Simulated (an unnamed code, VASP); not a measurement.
One calculation of AgRu2S3, two programs

Contents of INCAR:

```
SYSTEM = AgRu2S3
  ALGO = Normal
  EDIFF = 1E-6
  ENCUT = 520
  GGA = PE
  ISIF = 2
  ISMEAR = 0
  ISPIN = 2
  LASPH = .TRUE.
  LCHARG = .FALSE.
  LMAXMIX = 4
  LORBIT = 11
  LREAL = .FALSE.
  LWAVE = .FALSE.
  MAGMOM = 0 1 1 0 0 0
  NBANDS = 42
  NELM = 150
  PREC = Accurate
  SIGMA = 0.1
```

KPOINTS

```
k-points
0
G
  3 3 6
  0 0 0
```

File POSCAR:

```
AgRu2S3
1.0
    5.9730757300      0.0000000000      0.0000000000
   -2.9865378600      5.1728353200      0.0000000000
    0.0000000000      0.0000000000      3.6054436600
Ag Ru S
1 2 3
Direct
    0.0000000000      0.0000000000      0.0000000000
    0.3333333300      0.6666666700      0.0000000000
    0.6666666700      0.3333333300      0.0000000000
    0.5000000000      0.0000000000      0.5000000000
    0.5000000000      0.5000000000      0.5000000000
    0.0000000000      0.5000000000      0.5000000000
```

Input for the unnamed code:

```yaml
crystal:
  lattice:
    - [5.97307573, 0.0, 0.0]
    - [-2.98653786, 5.17283532, 0.0]
    - [0.0, 0.0, 3.60544366]
  atoms:
    - { symbol: Ag, position: [0.0, 0.0, 0.0] }
    - { symbol: Ru, position: [0.33333333, 0.66666667, 0.0], spin: 1.0 }
    - { symbol: Ru, position: [0.66666667, 0.33333333, 0.0], spin: 1.0 }
    - { symbol: S, position: [0.5, 0.0, 0.5] }
    - { symbol: S, position: [0.5, 0.5, 0.5] }
    - { symbol: S, position: [0.0, 0.5, 0.5] }
basis:
  ecutwfc: 420
kpoints:
  mp_grid: { grid: [3, 3, 6] }
hamiltonian:
  xc: pbe
scf:
  occupations: { method: gaussian, width: 0.1 }
  lower_state_search: "off"
output:
  forces: true
  stress: true
  eigenvalues: true
  populations: true
magnetization:
  spin_polarized: true
```

Change from the starting cell: species swapped into the YCo3B2 type (P6/mmm, No. 191).

Alike in both runs: task single point; functional PBE; k mesh 3 × 3 × 6; occupations gaussian, width 0.1 eV; collinear spin.

```csv
,VASP,unnamed code
version,VASP 6.6.1,unnamed code
potentials or method,"VASP PAW PBE potentials, release 64 (Ag, Ru_pv, S)","scalar-relativistic, plane waves, PAW"
plane-wave cutoff (eV),520,420
valence electrons in the cell,57,69
```

```tsv
	VASP	unnamed code	unnamed code less VASP
gap on the k mesh at the Fermi level (eV)	none	none	-
pressure (GPa)	-7.9	-7.8	+0.08
traceless stress, the component that is largest in VASP (GPa)	-6.15	-6.16	-0.004
net moment per atom (μB)	0.03	0.00	-0.026
size of the moment on the site where the two differ most (μB)	0.05	0.00	-0.053
```

Site moments also hang on the region over which each program counts them. A gap of «none» marks a metal or a gap that the smearing closes. VASP's potentials hold 57 valence electrons a cell and the unnamed code's 69, so a difference there can come from the potentials and not from the codes. The unnamed code's warnings: seeded moment not kept.

The k mesh is coarse, so the values compare programs but aren't converged.

Cost of the runs:

- unnamed code: 18 s of wall time on 1 thread of an Intel Xeon at 2.8 GHz (Skylake/Cascade Lake), started by `dft run input.yaml --threads 1 --pin off --max-ram 2560MiB --backend cpu --events-out ev --progress --plain --runs-dir out`.

Each time is that of a single run on a host shared with other jobs, which can slow it. A run may also have computed things that aren't shown. The unnamed code was a development build. These times show the scale of the cost.
